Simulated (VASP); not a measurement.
**Mn2CoAs2: single point with PBE**

Crystal: Mn2CoAs2.

```xyz
5
Lattice="4.1118 -0.0212 0.0715 -2.0743 3.5161 -0.0828 0.1147 -0.0870 6.3934" Properties=species:S:1:pos:R:3 pbc="T T T"
Mn    0.0219    2.4219    2.3470
Mn    2.2473    1.2081    3.9292
As   -0.0580    2.2044    4.7581
As    2.0608    0.9961    1.5507
Co    0.1580   -0.0450    6.3903
```

- Program: VASP 6.6.1
- Task: single point
- Functional: PBE
- Potentials or basis: VASP PAW PBE potentials, release 64 (Mn_pv, As, Co)
- Cutoff: 600 eV
- k mesh: 5 × 5 × 3, shifted
- Occupations: fermi-dirac, width 0.1 eV
- Spin: no spin polarisation
- Dipole correction: no
- Further INCAR settings: ALGO = Normal; EDIFF = 1e-06; NBANDS = 30

The pressure is -17.6 GPa. The largest force is 1.901 eV/Å. The band gap on the k mesh is zero (an odd number of electrons rules out a gap without spin polarisation).

Forces in eV/Å, atoms in the order of the input:
```
Mn   0.158 -1.495  0.141
Mn  -1.704 -0.838 -0.094
As   1.425  0.866  0.452
As   0.025  1.387 -0.538
Co   0.095  0.080  0.039
```

Stress tensor (GPa, compression positive):
```
-18.72   2.35   2.23
  2.35 -16.36  -0.87
  2.23  -0.87 -17.84
```

Levels at points of the mesh, in eV from the Fermi level:
```tsv
k point	band 21	band 22	band 23	band 24	band 25	band 26
(0.50, 0.00, 0.00)	-0.44	-0.37	-0.34	0.02	0.21	0.31
```

Wall time 2.3 min on 1 thread of Intel Xeon 8481C, with other jobs on the host, peak memory 0.33 GiB.

Caveat: the cell stands under tension; the run has no spin polarisation; forces of over 1 eV/Å act on the atoms, so gaps and moduli don't describe the material at rest. Spin polarisation is off, so any magnetic state and its effect on volume and gap are missing.
